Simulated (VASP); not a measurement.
## ScSi2O3: single point with PBE

ScSi2O3:

```xyz
6
Lattice="5.7471 0.0000 0.0000 -2.8735 4.9771 0.0000 0.0000 0.0000 2.7937" Properties=species:S:1:pos:R:3 pbc="T T T"
Sc    0.0000    0.0000    1.3969
Si    0.0000    3.3181    1.3969
Si    2.8735    1.6590    1.3969
O     2.0357    0.0000    1.3969
O    -1.0179    1.7630    1.3969
O     1.8557    3.2141    1.3969
```

The cell was generated, and may not be a known phase.

```json
{
  "Program": "VASP 6.6.1",
  "Task": "single point",
  "Functional": "PBE",
  "Potentials or basis": "VASP PAW PBE potentials, release 64 (Sc_sv, Si, O)",
  "Cutoff": "520 eV",
  "k mesh": "6 × 6 × 6",
  "Occupations": "gaussian, width 0.1 eV",
  "Spin": "collinear spin, ferromagnetic start",
  "Starting moments": "[0.0, 0.0, 0.0, 1.0, 1.0, 1.0] μB",
  "Dipole correction": "no",
  "Further INCAR settings": "ALGO = Normal; EDIFF = 1e-06; NBANDS = 32"
}
```

```yaml
Pressure: 0.7 GPa
Largest_force: 0.058 eV/Å
Net_moment: 0.00 μB per cell
Valence_electrons_inside_the_program's_atomic_spheres: Sc 9.71; Si 1.44; O 5.07
```

Forces on the atoms (eV/Å):
```
Sc   0.000  0.000  0.000
Si   0.000  0.000  0.000
Si   0.000  0.000  0.000
O    0.058  0.000  0.000
O   -0.029  0.050  0.000
O   -0.029 -0.050  0.000
```

Stress tensor (GPa, compression positive):
```
0.83 0.00 0.00
0.00 0.83 0.00
0.00 0.00 0.30
```

Levels at points of the mesh, in eV from the Fermi level:
Spin up:
| k point | band 14 | band 15 | band 16 | band 17 | band 18 | band 19 | band 20 | band 21 | band 22 | band 23 |
| --- | --- | --- | --- | --- | --- | --- | --- | --- | --- | --- |
| (0.00, 0.00, 0.00) | -3.86 | -3.74 | -3.57 | -3.57 | -1.19 | 0.03 | 1.08 | 1.08 | 3.43 | 3.43 |
| (0.50, 0.00, 0.00) | -3.84 | -3.68 | -3.48 | -2.32 | -1.72 | -1.33 | 0.38 | 1.87 | 2.65 | 3.43 |
| (0.00, 0.00, 0.50) | -6.13 | -6.01 | -6.01 | -2.39 | -0.26 | 0.21 | 0.22 | 0.22 | 2.43 | 2.43 |
| (0.50, 0.00, 0.50) | -6.17 | -6.13 | -5.78 | -1.89 | -0.81 | 0.92 | 1.06 | 1.22 | 1.71 | 2.43 |
Spin down:
| k point | band 14 | band 15 | band 16 | band 17 | band 18 | band 19 | band 20 | band 21 | band 22 | band 23 |
| --- | --- | --- | --- | --- | --- | --- | --- | --- | --- | --- |
| (0.00, 0.00, 0.00) | -3.86 | -3.74 | -3.57 | -3.57 | -1.19 | 0.03 | 1.08 | 1.08 | 3.43 | 3.43 |
| (0.50, 0.00, 0.00) | -3.84 | -3.68 | -3.48 | -2.32 | -1.72 | -1.33 | 0.38 | 1.87 | 2.65 | 3.43 |
| (0.00, 0.00, 0.50) | -6.13 | -6.01 | -6.01 | -2.39 | -0.26 | 0.21 | 0.22 | 0.22 | 2.43 | 2.43 |
| (0.50, 0.00, 0.50) | -6.17 | -6.13 | -5.78 | -1.89 | -0.81 | 0.92 | 1.06 | 1.22 | 1.71 | 2.43 |

It took 2.1 min on 1 thread of Intel Xeon 8481C, with other jobs on the host, peak memory 0.33 GiB.

Caveat: the k points lie up to 0.37 Å⁻¹ apart.
